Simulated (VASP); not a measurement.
Write the native input for VASP 6.6.1 that does the following.

| Item | Value |
| --- | --- |
| Task | density of states |
| Functional | PBEsol |
| Potentials or basis | VASP PAW PBE potentials, release 64 (C) |
| Cutoff | 520 eV |
| k mesh | 12 × 9 × 1 |
| Occupations | fermi-dirac, width 0.02 eV |
| Spin | no spin polarisation |
| Dipole correction | yes |
| k mesh for the DOS | 18 × 14 × 1 |
| Occupations for the DOS | tetrahedron |
| Further INCAR settings | ALGO = Normal; EDIFF = 1e-06 |

The system is C, a slab with vacuum.

```
C
1.0
     2.51292    0.00000    0.00000
     0.00000    3.55381    0.00000
     0.00000    0.00000   18.51290
C
6
Direct
  0.75000 0.12500 0.43213
  0.25000 0.87500 0.43213
  0.25000 0.62500 0.50000
  0.75000 0.37500 0.50000
  0.75000 0.12500 0.56787
  0.25000 0.87500 0.56787
```

One way to write it, as run:

POSCAR

```
C
1.0
    2.5129203137      0.0000000000      0.0000000000
    0.0000000000      3.5538059888      0.0000000000
    0.0000000000      0.0000000000     18.5129000000
C
6
Direct
    0.7500000000      0.1250000000      0.4321305599
    0.2500000000      0.8750000000      0.4321305599
    0.2500000000      0.6250000000      0.5000000000
    0.7500000000      0.3750000000      0.5000000000
    0.7500000000      0.1250000000      0.5678694401
    0.2500000000      0.8750000000      0.5678694401
```

INCAR.step1

```
PREC = Accurate ; ENCUT = 520
EDIFF = 1E-6 ; ISMEAR = -1
SIGMA = 0.02 ; LREAL = F
LASPH = T ; NELM = 100
ALGO = Normal ; ISIF = 2
LWAVE = F ; LCHARG = T
LDIPOL = T ; IDIPOL = 3
DIPOL = 0.5 0.5 0.500 ; GGA = PS
NBANDS = 21
```

KPOINTS.step1

```
regular mesh
0
Gamma
  12 9 1
```

INCAR.step2

```
PREC = Accurate ; ENCUT = 520
EDIFF = 1E-6 ; ISMEAR = -5
SIGMA = 0.02 ; LREAL = F
LASPH = T ; NELM = 100
ALGO = Normal ; ISIF = 2
LWAVE = F ; LCHARG = F
LDIPOL = T ; IDIPOL = 3
DIPOL = 0.5 0.5 0.500 ; GGA = PS
LORBIT = 11 ; NEDOS = 2001
ICHARG = 11
```

KPOINTS.step2

```
regular mesh
0
Gamma
  18 14 1
```

Potentials or basis: VASP PAW PBE potentials, release 64 (C).

Launch:

```bash
$ cat potpaw_PBE.64/C/POTCAR > POTCAR
$ cp INCAR.step1 INCAR
$ cp KPOINTS.step1 KPOINTS
$ mpirun -np 1 vasp_std > vasp.out
$ cp INCAR.step2 INCAR
$ cp KPOINTS.step2 KPOINTS
$ mpirun -np 1 vasp_std > vasp.out
```

It gave:

- Valence electrons inside the program's atomic spheres: C 2.41, 2.52

Wall time 3 min on 1 thread of Intel(R) Xeon(R) 6975P-C (Granite Rapids), with other jobs on the host, peak memory 0.33 GiB.
